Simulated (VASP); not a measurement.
# Sc (I4/mmm) in VASP: single point with PBE

Aim: the single point of Sc with PBE.

All numbers are computed with VASP 6.6.1; they aren't measurements. Logs are shortened: lines on timing, memory, paths and dates and some standing lists are left out, and cuts for length are marked.

## 1. The cell of the first run

The structure is tetragonal, space group I4/mmm (No. 139). Conventional cell: a = 3.606 Å, b = 3.606 Å, c = 3.825 Å, α = 90.00°, β = 90.00°, γ = 90.00°. Sc (site symmetry 4/mmm) has 14 Sc at 3.19 to 3.82 Å within 4.2 Å.

## 2. Single point, PBE (z stretched by +4 % at fixed volume)

Contents of INCAR:

```
PREC     = Accurate       # precision mode
ENCUT    = 520            # plane-wave cutoff, eV
EDIFF    = 1E-7           # SCF threshold, eV
ISMEAR   = -1             # smearing method
SIGMA    = 0.05           # smearing width, eV
LREAL    = False          # projectors in reciprocal space
LASPH    = True           # aspherical terms in the spheres
NELM     = 100            # most SCF steps
ALGO     = Normal         # electronic algorithm
ISIF     = 2              # what is computed and relaxed
LWAVE    = False          # write WAVECAR
LCHARG   = False          # write CHGCAR
GGA      = PE             # functional
NBANDS   = 12             # bands
```

Contents of KPOINTS:

```
regular mesh
0
Gamma
  13 13 13
```

Contents of POSCAR:

```
Sc
1.0
   -1.8030182834      1.8030182834      1.9122740853
    1.8030182834     -1.8030182834      1.9122740853
    1.8030182834      1.8030182834     -1.9122740853
Sc
1
Direct
    0.0000000000      0.0000000000      0.0000000000
```

Potentials or basis: VASP PAW PBE potentials, release 64 (Sc_sv).

The run is started by

```bash
$ cat potpaw_PBE.64/Sc_sv/POTCAR > POTCAR
$ mpirun -np 1 vasp_std > vasp.out
```

OUTCAR:

```text
PREC = Accurate
   ENCUT = 520
   EDIFF = 1E-7
   ISMEAR = -1
   LREAL = False
   LASPH = True
   NELM = 100
   ISIF = 2
   GGA = PE

 ion  position               nearest neighbor table
   1  0.000  0.000  0.000-

  LATTYP: Found a body centered tetragonal cell.
 ALAT       =     3.6060365668
 C/A-ratio  =     1.0605960588

  Lattice vectors:

 A1 = (  -1.8030182834,   1.8030182834,   1.9122740853)
 A2 = (   1.8030182834,  -1.8030182834,   1.9122740853)
 A3 = (   1.8030182834,   1.8030182834,  -1.9122740853)

Analysis of symmetry for initial positions (statically):
=====================================================================
 Subroutine PRICEL returns:
 Original cell was already a primitive cell.

 Routine SETGRP: Setting up the symmetry group for a
 body centered tetragonal supercell.

 Subroutine GETGRP returns: Found 16 space group operations
 (whereof 16 operations were pure point group operations)
 out of a pool of 16 trial point group operations.

The static configuration has the point symmetry D_4h.

Analysis of symmetry for dynamics (positions and initial velocities):
=====================================================================
 Subroutine PRICEL returns:
 Original cell was already a primitive cell.

 Routine SETGRP: Setting up the symmetry group for a
 body centered tetragonal supercell.

 Subroutine GETGRP returns: Found 16 space group operations
 (whereof 16 operations were pure point group operations)
 out of a pool of 16 trial point group operations.

The dynamic configuration has the point symmetry D_4h.

 Subroutine INISYM returns: Found 16 space group operations
 (whereof 16 operations are pure point group operations),
 and found     1 'primitive' translations

----------------------------------------------------------------------------------------

                                     Primitive cell

  volume of cell :      24.8663

  direct lattice vectors                    reciprocal lattice vectors
    -1.803018283  1.803018283  1.912274085     0.000000000  0.277312773  0.261468795
     1.803018283 -1.803018283  1.912274085     0.277312773  0.000000000  0.261468795
     1.803018283  1.803018283 -1.912274085     0.277312773  0.277312773  0.000000000

  length of vectors
     3.187246780  3.187246780  3.187246780     0.381140794  0.381140794  0.392179485

  position of ions in fractional coordinates (direct lattice)
     0.000000000  0.000000000  0.000000000

  ion indices of the primitive-cell ions
   primitive index   ion index
                 1           1

----------------------------------------------------------------------------------------

 KPOINTS: regular mesh

Automatic generation of k-mesh.
 Grid dimensions read from file:
 generate k-points for:   13   13   13

 Generating k-lattice:

  Cartesian coordinates                     Fractional coordinates (reciprocal lattice)
     0.000000000  0.021331752  0.020112984     0.076923077 -0.000000000  0.000000000
     0.021331752  0.000000000  0.020112984    -0.000000000  0.076923077  0.000000000
     0.021331752  0.021331752  0.000000000     0.000000000  0.000000000  0.076923077

  Length of vectors
     0.029318523  0.029318523  0.030167653

  Shift w.r.t. Gamma in fractional coordinates (k-lattice)
     0.000000000  0.000000000  0.000000000

 Subroutine IBZKPT returns following result:
 ===========================================

 Found    196 irreducible k-points:

 Following reciprocal coordinates:
            Coordinates               Weight
  0.000000  0.000000  0.000000      1.000000
  0.076923  0.000000  0.000000      8.000000
  0.153846  0.000000  0.000000      8.000000
  0.230769 -0.000000  0.000000      8.000000
  0.307692  0.000000  0.000000      8.000000
  0.384615  0.000000 -0.000000      8.000000
[... 16 lines left out ...]
  0.384615  0.153846 -0.000000     16.000000
  0.461538  0.153846  0.000000     16.000000
 [... further k-points ...]
   k-points           NKPTS =    196   k-points in BZ     NKDIM =    196   number of bands    NBANDS=     12
   number of dos      NEDOS =    301   number of ions     NIONS =      1
   total plane-waves  NPLWV =  13824
   dimension x,y,z NGX =    24 NGY =   24 NGZ =   24
   dimension x,y,z NGXF=    48 NGYF=   48 NGZF=   48
   ions per type =               1
   NGX,Y,Z   is equivalent  to a cutoff of  12.52, 12.52, 12.52 a.u.
   NGXF,Y,Z  is equivalent  to a cutoff of  25.04, 25.04, 25.04 a.u.
 SYSTEM =  unknown system
   PREC   = accura    normal or accurate (medium, high low for compatibility)
   ISTART =      0    job   : 0-new  1-cont  2-samecut
   ICHARG =      2    charge: 1-file 2-atom 10-const
   ISPIN  =      1    spin polarized calculation?
   LNONCOLLINEAR =      F non collinear calculations
   LSORBIT =      F    spin-orbit coupling
   LASPH  =      T    aspherical Exc in radial PAW
   ENCUT  =  520.0 eV  38.22 Ry    6.18 a.u.   5.93  5.93  5.93*2*pi/ulx,y,z
   NELM   =    100;   NELMIN=  2; NELMDL= -5     # of ELM steps
   EDIFF  = 0.1E-06   stopping-criterion for ELM
   LREAL  =      F    real-space projection
   EDIFFG = 0.1E-05   stopping-criterion for IOM
   NSW    =      0    number of steps for IOM
   IBRION =     -1    ionic relax: 0-MD 1-quasi-New 2-CG
   NFREE  =      0    steps in history (QN), initial steepest desc. (CG)
   ISIF   =      2    stress and relaxation
   ISYM   =      2    0-nonsym 1-usesym 2-fastsym
   POTIM  = 0.5000    time-step for ionic-motion
   TEBEG  =    0.0;   TEEND  =   0.0 temperature during run
   PSTRESS=    0.0 pullay stress
   NELECT =      11.0000    total number of electrons
   NUPDOWN=      -1.0000    fix difference up-down
   EMIN   =  10.00;   EMAX   =-10.00  energy-range for DOS
   EFERMI =   0.00;   METHOD = LEGACY
   ISMEAR =    -1;   SIGMA  =   0.05  broadening in eV -4-tet -1-fermi 0-gaus
   EFERMI_NEDOS =   21; number of points for ismear=-14 and -15
   IALGO  =     38    algorithm
   IMIX   =      4    mixing-type and parameters
     AMIX     =   0.40;   BMIX     =  1.00
     AMIX_MAG =   1.60;   BMIX_MAG =  1.00
  volume/ion in A,a.u.               =      24.87       167.81
  Fermi-wavevector in a.u.,A,eV,Ry     =   1.247390  2.357225 21.170418  1.555982
  Thomas-Fermi vector in A             =   2.381524
   LORBIT       =      0    0 simple, 1 ext, 2 COOP (PROOUT), +10 PAW based schemes
   GGA     = PE    functional components
   LHFCALC =     F    Hartree Fock is set to
   AEXX    =    0.0000 exact exchange contribution
   IVDW    =     0    specifies the selected vdW correction
   LEPSILON=     F    determine dielectric tensor
   LRPA    =     F    only Hartree local field effects (RPA)
 non-spin polarized calculation
  energy-cutoff  :      520.00
  volume of cell :       24.87
 maximum number of plane-waves:       688
   NGX = 11   NGY = 11   NGZ = 11

 number of electron      10.9999998 magnetization

 Free energy of the ion-electron system (eV)
  ---------------------------------------------------
  ext. energy  EPLUGINS =         0.00000000
  ---------------------------------------------------
  free energy    TOTEN  =        -6.15649925 eV

  energy without entropy =       -6.13453842  energy(sigma->0) =       -6.14551884

 E-fermi :   3.7378     XC(G=0):  -9.8463

 val. band max:        3.7372449831   @ k =  -0.1538  -0.4615   0.0769
 cond. band min:       3.7531746972   @ k =  -0.4615   0.2308  -0.0000
 fundamental gap:      0.0159297140
 Fermi energy:         3.7378487180

 k-point     1 :       0.0000    0.0000    0.0000
  band No.  band energies     occupation
      1     -45.8640      2.00000
      2     -24.2821      2.00000
      3     -24.2750      2.00000
      4     -24.2750      2.00000
      5      -1.4791      2.00000
      6       5.0878      0.00000
      7       5.0878      0.00000
      8       5.4216      0.00000
      9       6.3668      0.00000
     10       6.7456      0.00000
     11      17.2730      0.00000
     12      18.0680      0.00000

 k-point     2 :       0.0769    0.0000    0.0000
  band No.  band energies     occupation
      1     -45.8605      2.00000
      2     -24.3016      2.00000
      3     -24.2818      2.00000
      4     -24.2781      2.00000
      5      -1.3249      2.00000
      6       5.0609      0.00000
      7       5.0941      0.00000
      8       5.4558      0.00000
      9       6.3071      0.00000
     10       6.7165      0.00000
     11      17.1986      0.00000
     12      17.8347      0.00000

 k-point     3 :       0.1538    0.0000    0.0000
  band No.  band energies     occupation
      1     -45.8511      2.00000
      2     -24.3636      2.00000
      3     -24.3003      2.00000
      4     -24.2783      2.00000
      5      -0.8777      2.00000
      6       4.9220      0.00000
      7       4.9706      0.00000
      8       5.7134      0.00000
      9       6.2031      0.00000
     10       6.6784      0.00000
     11      16.4109      0.00000
     12      17.3467      0.00000
[... 286 lines left out ...]
 k-point    23 :       0.3846    0.1538   -0.0000
  band No.  band energies     occupation
      1     -45.8015      2.00000
      2     -24.6281      2.00000
      3     -24.4200      2.00000
      4     -24.3034      2.00000
      5       2.2898      2.00000
      6       3.8010      0.44114
      7       4.1100      0.00117
      8       6.3520      0.00000
      9       6.8983      0.00000
     10       8.2795      0.00000
     11      10.6026      0.00000
     12      13.5601      0.00000

 k-point    24 :       0.4615    0.1538    0.0000
  band No.  band energies     occupation
      1     -45.8012      2.00000
      2     -24.6298      2.00000
      3     -24.4194      2.00000
      4     -24.3055      2.00000
      5       2.3192      2.00000
      6       3.7680      0.70740
      7       4.1294      0.00079
      8       6.3258      0.00000
      9       6.9967      0.00000
     10       8.2605      0.00000
     11      10.5151      0.00000
     12      13.6148      0.00000

 [... further k-points ...]
[... 5 lines left out ...]
  --------------------------------------------------------------------------------------
  -------------------------------------------------------------------------------------
  Total       -0.0355763     -0.0355763      0.0664409      0.0000000     -0.0000000      0.0000000
  in kB       -2.2922436     -2.2922436      4.2809080      0.0000000     -0.0000000      0.0000000
  external PRESSURE =      -0.1011931 kB  Pullay stress =       0.0000000 kB

 VOLUME and BASIS-vectors are now :
 -----------------------------------------------------------------------------
  energy-cutoff  :      520.00
  volume of cell :       24.87
      direct lattice vectors                 reciprocal lattice vectors
    -1.803018283  1.803018283  1.912274085     0.000000000  0.277312773  0.261468795
     1.803018283 -1.803018283  1.912274085     0.277312773  0.000000000  0.261468795
     1.803018283  1.803018283 -1.912274085     0.277312773  0.277312773  0.000000000

 POSITION                                       TOTAL-FORCE (eV/Angst)
 -----------------------------------------------------------------------------------
      0.00000      0.00000      0.00000         0.000000     -0.000000      0.000000
 -----------------------------------------------------------------------------------
    total drift:                               -0.000000      0.000000      0.000000

  FREE ENERGIE OF THE ION-ELECTRON SYSTEM (eV)
  ---------------------------------------------------
  free  energy   TOTEN  =        -6.1564992512 eV

  energy  without entropy=       -6.1345384200  energy(sigma->0) =       -6.14551884
```

Run time: 1.9 min. Hardware: 1 thread of AMD EPYC 7R13, shared host; peak memory 0.15 GiB.

What came out:

```yaml
Free_energy: -6.1565 eV
Pressure: 0.0 GPa
Band_gap_on_the_k_mesh: zero (an odd number of electrons rules out a gap without spin polarisation)
```
